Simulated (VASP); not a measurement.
# Eu (Im-3m) in VASP: a series of runs

The runs below take Eu through single point, with PBE.

All numbers are computed with VASP 6.6.1; they aren't measurements. Logs are shortened: lines on timing, memory, paths and dates and some standing lists are left out, and cuts for length are marked.

### 1 The cell of the first run

Symmetry: Im-3m, No. 229, cubic system. The conventional cell has a = 4.032 Å, b = 4.032 Å, c = 4.032 Å, α = 90.00°, β = 90.00°, γ = 90.00°. Within 4.6 Å of Eu (site symmetry m-3m) lie 14 Eu at 3.49 to 4.03 Å.

### 2 Single point, PBE, collinear spin, ferromagnetic start

Input file INCAR:

```
PREC = Accurate
ENCUT = 520
EDIFF = 1E-7
ISMEAR = -1
SIGMA = 0.1
LREAL = F
LASPH = T
NELM = 150
ALGO = Normal
ISIF = 2
LWAVE = F
LCHARG = F
ISPIN = 2
MAGMOM = 7
LORBIT = 11
LMAXMIX = 6
GGA = PE
NBANDS = 18
```

Input file KPOINTS:

```
Automatic mesh
0
Gamma
  13 13 13
```

Input file POSCAR:

```
Eu
1.0
   -2.0160555074      2.0160555074      2.0160555074
    2.0160555074     -2.0160555074      2.0160555074
    2.0160555074      2.0160555074     -2.0160555074
Eu
1
Direct
    0.0000000000      0.0000000000      0.0000000000
```

Potentials or basis: VASP PAW PBE potentials, release 64 (Eu).

Run with:

```console
$ cat potpaw_PBE.64/Eu/POTCAR > POTCAR
$ mpirun -np 1 vasp_std > vasp.out
```

OUTCAR:

```text
PREC = Accurate
   ENCUT = 520
   EDIFF = 1E-7
   ISMEAR = -1
   LREAL = F
   LASPH = T
   NELM = 150
   ISIF = 2
   ISPIN = 2
   LORBIT = 11
   GGA = PE

 ion  position               nearest neighbor table
   1  0.000  0.000  0.000-

  LATTYP: Found a body centered cubic cell.
 ALAT       =     4.0321110148

  Lattice vectors:

 A1 = (  -2.0160555074,   2.0160555074,   2.0160555074)
 A2 = (   2.0160555074,  -2.0160555074,   2.0160555074)
 A3 = (   2.0160555074,   2.0160555074,  -2.0160555074)

Analysis of symmetry for initial positions (statically):
=====================================================================
 Subroutine PRICEL returns:
 Original cell was already a primitive cell.

 Routine SETGRP: Setting up the symmetry group for a
 body centered cubic supercell.

 Subroutine GETGRP returns: Found 48 space group operations
 (whereof 48 operations were pure point group operations)
 out of a pool of 48 trial point group operations.

The static configuration has the point symmetry O_h .

Analysis of symmetry for dynamics (positions and initial velocities):
=====================================================================
 Subroutine PRICEL returns:
 Original cell was already a primitive cell.

 Routine SETGRP: Setting up the symmetry group for a
 body centered cubic supercell.

 Subroutine GETGRP returns: Found 48 space group operations
 (whereof 48 operations were pure point group operations)
 out of a pool of 48 trial point group operations.

The dynamic configuration has the point symmetry O_h .

Analysis of structural, dynamic, and magnetic symmetry:
=====================================================================
 Subroutine PRICEL returns:
 Original cell was already a primitive cell.

 Routine SETGRP: Setting up the symmetry group for a
 body centered cubic supercell.

 Subroutine GETGRP returns: Found 48 space group operations
 (whereof 48 operations were pure point group operations)
 out of a pool of 48 trial point group operations.

The overall configuration has the point symmetry O_h .

 Subroutine INISYM returns: Found 48 space group operations
 (whereof 48 operations are pure point group operations),
 and found     1 'primitive' translations

----------------------------------------------------------------------------------------

                                     Primitive cell

  volume of cell :      32.7769

  direct lattice vectors                    reciprocal lattice vectors
    -2.016055507  2.016055507  2.016055507     0.000000000  0.248009044  0.248009044
     2.016055507 -2.016055507  2.016055507     0.248009044  0.000000000  0.248009044
     2.016055507  2.016055507 -2.016055507     0.248009044  0.248009044  0.000000000

  length of vectors
     3.491910570  3.491910570  3.491910570     0.350737754  0.350737754  0.350737754

  position of ions in fractional coordinates (direct lattice)
     0.000000000  0.000000000  0.000000000

  ion indices of the primitive-cell ions
   primitive index   ion index
                 1           1

----------------------------------------------------------------------------------------

 KPOINTS: Automatic mesh

Automatic generation of k-mesh.
 Grid dimensions read from file:
 generate k-points for:   13   13   13

 Generating k-lattice:

  Cartesian coordinates                     Fractional coordinates (reciprocal lattice)
     0.000000000  0.019077619  0.019077619     0.076923077  0.000000000  0.000000000
     0.019077619  0.000000000  0.019077619     0.000000000  0.076923077  0.000000000
     0.019077619  0.019077619  0.000000000     0.000000000  0.000000000  0.076923077

  Length of vectors
     0.026979827  0.026979827  0.026979827

  Shift w.r.t. Gamma in fractional coordinates (k-lattice)
     0.000000000  0.000000000  0.000000000

 Subroutine IBZKPT returns following result:
 ===========================================

 Found     84 irreducible k-points:

 Following reciprocal coordinates:
            Coordinates               Weight
  0.000000  0.000000  0.000000      1.000000
  0.076923  0.000000  0.000000     12.000000
  0.153846  0.000000  0.000000     12.000000
  0.230769  0.000000  0.000000     12.000000
  0.307692  0.000000  0.000000     12.000000
  0.384615  0.000000  0.000000     12.000000
[... 16 lines left out ...]
  0.153846  0.076923  0.076923     24.000000
  0.230769  0.076923  0.076923     24.000000
 [... further k-points ...]
   k-points           NKPTS =     84   k-points in BZ     NKDIM =     84   number of bands    NBANDS=     18
   number of dos      NEDOS =    301   number of ions     NIONS =      1
   total plane-waves  NPLWV =  21952
   dimension x,y,z NGX =    28 NGY =   28 NGZ =   28
   dimension x,y,z NGXF=    56 NGYF=   56 NGZF=   56
   ions per type =               1
   NGX,Y,Z   is equivalent  to a cutoff of  13.33, 13.33, 13.33 a.u.
   NGXF,Y,Z  is equivalent  to a cutoff of  26.66, 26.66, 26.66 a.u.
 SYSTEM =  unknown system
   PREC   = accura    normal or accurate (medium, high low for compatibility)
   ISTART =      0    job   : 0-new  1-cont  2-samecut
   ICHARG =      2    charge: 1-file 2-atom 10-const
   ISPIN  =      2    spin polarized calculation?
   LNONCOLLINEAR =      F non collinear calculations
   LSORBIT =      F    spin-orbit coupling
   LASPH  =      T    aspherical Exc in radial PAW
   ENCUT  =  520.0 eV  38.22 Ry    6.18 a.u.   6.49  6.49  6.49*2*pi/ulx,y,z
   NELM   =    150;   NELMIN=  2; NELMDL= -5     # of ELM steps
   EDIFF  = 0.1E-06   stopping-criterion for ELM
   LREAL  =      F    real-space projection
   EDIFFG = 0.1E-05   stopping-criterion for IOM
   NSW    =      0    number of steps for IOM
   IBRION =     -1    ionic relax: 0-MD 1-quasi-New 2-CG
   NFREE  =      0    steps in history (QN), initial steepest desc. (CG)
   ISIF   =      2    stress and relaxation
   ISYM   =      2    0-nonsym 1-usesym 2-fastsym
   POTIM  = 0.5000    time-step for ionic-motion
   TEBEG  =    0.0;   TEEND  =   0.0 temperature during run
   PSTRESS=    0.0 pullay stress
   NELECT =      17.0000    total number of electrons
   NUPDOWN=      -1.0000    fix difference up-down
   EMIN   =  10.00;   EMAX   =-10.00  energy-range for DOS
   EFERMI =   0.00;   METHOD = LEGACY
   ISMEAR =    -1;   SIGMA  =   0.10  broadening in eV -4-tet -1-fermi 0-gaus
   EFERMI_NEDOS =   21; number of points for ismear=-14 and -15
   IALGO  =     38    algorithm
   IMIX   =      4    mixing-type and parameters
     AMIX     =   0.40;   BMIX     =  1.00
     AMIX_MAG =   1.60;   BMIX_MAG =  1.00
  volume/ion in A,a.u.               =      32.78       221.19
  Fermi-wavevector in a.u.,A,eV,Ry     =   1.315332  2.485617 23.539409  1.730098
  Thomas-Fermi vector in A             =   2.445522
   LORBIT       =     11    0 simple, 1 ext, 2 COOP (PROOUT), +10 PAW based schemes
   GGA     = PE    functional components
   LHFCALC =     F    Hartree Fock is set to
   AEXX    =    0.0000 exact exchange contribution
   IVDW    =     0    specifies the selected vdW correction
   LEPSILON=     F    determine dielectric tensor
   LRPA    =     F    only Hartree local field effects (RPA)
 spin polarized calculation
  energy-cutoff  :      520.00
  volume of cell :       32.78
 maximum number of plane-waves:       935
 NGX is ok and might be reduce to    28

 number of electron      17.0000002 magnetization       7.1797277

 Free energy of the ion-electron system (eV)
  ---------------------------------------------------
  ext. energy  EPLUGINS =         0.00000000
  ---------------------------------------------------
  free energy    TOTEN  =       -11.34456563 eV

  energy without entropy =      -11.27733496  energy(sigma->0) =      -11.31095029

 E-fermi :   3.1336     XC(G=0):  -9.9003

 val. band max:        3.1244721982   @ k =   0.2308   0.2308   0.0769
 cond. band min:       3.1362732522   @ k =  -0.3077   0.4615   0.1538
 fundamental gap:      0.0118010540
 Fermi energy:         3.1335888562

 spin component 1

 k-point     1 :       0.0000    0.0000    0.0000
  band No.  band energies     occupation
      1     -38.4099      1.00000
      2     -16.6854      1.00000
      3     -16.6854      1.00000
      4     -16.6854      1.00000
      5      -1.5339      1.00000
      6       2.4359      0.99907
[... 10 lines left out ...]
     17       7.3469      0.00000
     18      13.8640      0.00000

 k-point     2 :       0.0769    0.0000    0.0000
  band No.  band energies     occupation
      1     -38.4041      1.00000
      2     -16.7456      1.00000
      3     -16.7032      1.00000
      4     -16.6859      1.00000
      5      -1.3508      1.00000
      6       2.4314      0.99911
[... 10 lines left out ...]
     17       7.3559      0.00000
     18      14.0430      0.00000
[... 442 lines left out ...]
 k-point    24 :       0.2308    0.0769    0.0769
  band No.  band energies     occupation
      1     -38.3364      1.00000
      2     -17.3723      1.00000
      3     -16.8926      1.00000
      4     -16.7405      1.00000
      5       0.8825      1.00000
      6       2.4438      0.99899
[... 10 lines left out ...]
     17       8.6420      0.00000
     18      13.8930      0.00000

 [... further k-points ...]

 spin component 2

 k-point     1 :       0.0000    0.0000    0.0000
  band No.  band energies     occupation
      1     -35.3360      1.00000
      2     -14.3569      1.00000
      3     -14.3569      1.00000
      4     -14.3569      1.00000
      5      -0.6432      1.00000
      6       6.2181      0.00000
[... 10 lines left out ...]
     17       8.4562      0.00000
     18      15.0788      0.00000

 k-point     2 :       0.0769    0.0000    0.0000
  band No.  band energies     occupation
      1     -35.3288      1.00000
      2     -14.4310      1.00000
      3     -14.3780      1.00000
      4     -14.3577      1.00000
      5      -0.4490      1.00000
      6       5.9910      0.00000
[... 10 lines left out ...]
     17       8.5285      0.00000
     18      15.2549      0.00000
[... 442 lines left out ...]
 k-point    24 :       0.2308    0.0769    0.0769
  band No.  band energies     occupation
      1     -35.2438      1.00000
      2     -15.1863      1.00000
      3     -14.6050      1.00000
      4     -14.4261      1.00000
      5       1.8585      1.00000
      6       4.5369      0.00000
[... 10 lines left out ...]
     17      10.1146      0.00000
     18      15.1026      0.00000

 [... further k-points ...]

------------------------ aborting loop because EDIFF is reached ----------------------------------------

  FORCE on cell =-STRESS in cart. coord.  units (eV):
  Direction    XX          YY          ZZ          XY          YZ          ZX
  --------------------------------------------------------------------------------------
  -------------------------------------------------------------------------------------
  Total        1.0554348      1.0554348      1.0554348      0.0000000     -0.0000000      0.0000000
  in kB       51.5910691     51.5910691     51.5910691      0.0000000     -0.0000000      0.0000000
  external PRESSURE =      51.5910691 kB  Pullay stress =       0.0000000 kB

 VOLUME and BASIS-vectors are now :
 -----------------------------------------------------------------------------
  energy-cutoff  :      520.00
  volume of cell :       32.78
      direct lattice vectors                 reciprocal lattice vectors
    -2.016055507  2.016055507  2.016055507     0.000000000  0.248009044  0.248009044
     2.016055507 -2.016055507  2.016055507     0.248009044  0.000000000  0.248009044
     2.016055507  2.016055507 -2.016055507     0.248009044  0.248009044  0.000000000

 POSITION                                       TOTAL-FORCE (eV/Angst)
 -----------------------------------------------------------------------------------
      0.00000      0.00000      0.00000         0.000000      0.000000      0.000000
 -----------------------------------------------------------------------------------
    total drift:                                0.000000      0.000000      0.000000

  FREE ENERGIE OF THE ION-ELECTRON SYSTEM (eV)
  ---------------------------------------------------
  free  energy   TOTEN  =       -11.3445656301 eV

  energy  without entropy=      -11.2773349576  energy(sigma->0) =      -11.31095029

 total charge

# of ion       s       p       d       f       tot
--------------------------------------------------
    1        2.100   5.690   0.440   6.562  14.791

 magnetization (x)

# of ion       s       p       d       f       tot
--------------------------------------------------
    1        0.001  -0.086   0.157   6.554   6.626
```

It took 2.1 min on 1 thread of Oxide Virtual Turin-like, shared host; peak memory 0.21 GiB.

What came out:

```yaml
Free_energy: -11.3446 eV
Pressure: 5.2 GPa
Net_moment: 7.18 μB per cell
Site_moments: Eu +6.63 μB
Valence_electrons_inside_the_program's_atomic_spheres: Eu 14.79
```

Caveat: the cell stands under pressure; spin-orbit coupling is left out, which moves the levels of the heavy elements; semilocal functionals describe open f shells poorly, which spoils levels, moments and volumes.

### 3 Single point, PBE, collinear spin, ferromagnetic start

This run uses another cell than the first one, of 32.89 Å³/atom.

Input file INCAR:

```
ALGO = Normal
EDIFF = 1E-7
ENCUT = 520
GGA = PE
ISIF = 2
ISMEAR = -1
ISPIN = 2
LASPH = T
LCHARG = T
LELF = T
LMAXMIX = 6
LORBIT = 11
LREAL = F
LVHAR = T
LWAVE = F
MAGMOM = 7
NBANDS = 18
NELM = 150
PREC = Accurate
SIGMA = 0.1
```

Input file KPOINTS:

```
k-points
0
Gamma
  13 13 13
```

Input file POSCAR:

```
Eu
1.0
   -2.0184225101      2.0184225101      2.0184225101
    2.0184225101     -2.0184225101      2.0184225101
    2.0184225101      2.0184225101     -2.0184225101
Eu
1
Direct
    0.0000000000      0.0000000000      0.0000000000
```

Potentials or basis: VASP PAW PBE potentials, release 64 (Eu).

Run with:

```console
$ cat potpaw_PBE.64/Eu/POTCAR > POTCAR
$ mpirun -np 1 vasp_std > vasp.out
```

OUTCAR:

```text
EDIFF = 1E-7
   ENCUT = 520
   GGA = PE
   ISIF = 2
   ISMEAR = -1
   ISPIN = 2
   LASPH = T
   LORBIT = 11
   LREAL = F
   NELM = 150
   PREC = Accurate

 ion  position               nearest neighbor table
   1  0.000  0.000  0.000-

  LATTYP: Found a body centered cubic cell.
 ALAT       =     4.0368450202

  Lattice vectors:

 A1 = (  -2.0184225101,   2.0184225101,   2.0184225101)
 A2 = (   2.0184225101,  -2.0184225101,   2.0184225101)
 A3 = (   2.0184225101,   2.0184225101,  -2.0184225101)

Analysis of symmetry for initial positions (statically):
=====================================================================
 Subroutine PRICEL returns:
 Original cell was already a primitive cell.

 Routine SETGRP: Setting up the symmetry group for a
 body centered cubic supercell.

 Subroutine GETGRP returns: Found 48 space group operations
 (whereof 48 operations were pure point group operations)
 out of a pool of 48 trial point group operations.

The static configuration has the point symmetry O_h .

Analysis of symmetry for dynamics (positions and initial velocities):
[... 688 lines left out ...]
 k-point     1 :       0.0000    0.0000    0.0000
  band No.  band energies     occupation
      1     -35.3526      1.00000
      2     -14.3797      1.00000
      3     -14.3797      1.00000
      4     -14.3797      1.00000
      5      -0.6587      1.00000
      6       6.1981      0.00000
[... 493 lines left out ...]
     17      10.0788      0.00000
     18      15.0619      0.00000

 [... further k-points ...]

------------------------ aborting loop because EDIFF is reached ----------------------------------------

  FORCE on cell =-STRESS in cart. coord.  units (eV):
  Direction    XX          YY          ZZ          XY          YZ          ZX
  --------------------------------------------------------------------------------------
  -------------------------------------------------------------------------------------
  Total        1.0407234      1.0407234      1.0407234      0.0000000     -0.0000000     -0.0000000
  in kB       50.6931966     50.6931966     50.6931966      0.0000000     -0.0000000     -0.0000000
  external PRESSURE =      50.6931966 kB  Pullay stress =       0.0000000 kB

 VOLUME and BASIS-vectors are now :
 -----------------------------------------------------------------------------
  energy-cutoff  :      520.00
  volume of cell :       32.89
      direct lattice vectors                 reciprocal lattice vectors
    -2.018422510  2.018422510  2.018422510     0.000000000  0.247718204  0.247718204
     2.018422510 -2.018422510  2.018422510     0.247718204  0.000000000  0.247718204
     2.018422510  2.018422510 -2.018422510     0.247718204  0.247718204  0.000000000

 POSITION                                       TOTAL-FORCE (eV/Angst)
 -----------------------------------------------------------------------------------
      0.00000      0.00000      0.00000         0.000000     -0.000000      0.000000
 -----------------------------------------------------------------------------------
    total drift:                                0.000000      0.000000      0.000000

  FREE ENERGIE OF THE ION-ELECTRON SYSTEM (eV)
  ---------------------------------------------------
  free  energy   TOTEN  =       -11.3483447031 eV

  energy  without entropy=      -11.2810220238  energy(sigma->0) =      -11.31468336

 total charge

# of ion       s       p       d       f       tot
--------------------------------------------------
    1        2.099   5.690   0.437   6.563  14.790

 magnetization (x)

# of ion       s       p       d       f       tot
--------------------------------------------------
    1        0.000  -0.086   0.157   6.555   6.626
```

It took 3.8 min on 1 thread of Oxide Virtual Turin-like, shared host; peak memory 0.2 GiB.

Results:

* Free energy: -11.3483 eV
* Pressure: 5.1 GPa
* Net moment: 7.18 μB per cell
* Site moments: Eu +6.63 μB
* Valence electrons inside the program's atomic spheres: Eu 14.79

Caveat: the cell stands under pressure; spin-orbit coupling is left out, which moves the levels of the heavy elements; semilocal functionals describe open f shells poorly, which spoils levels, moments and volumes. The state reached can hang on the start; a lower one may exist.
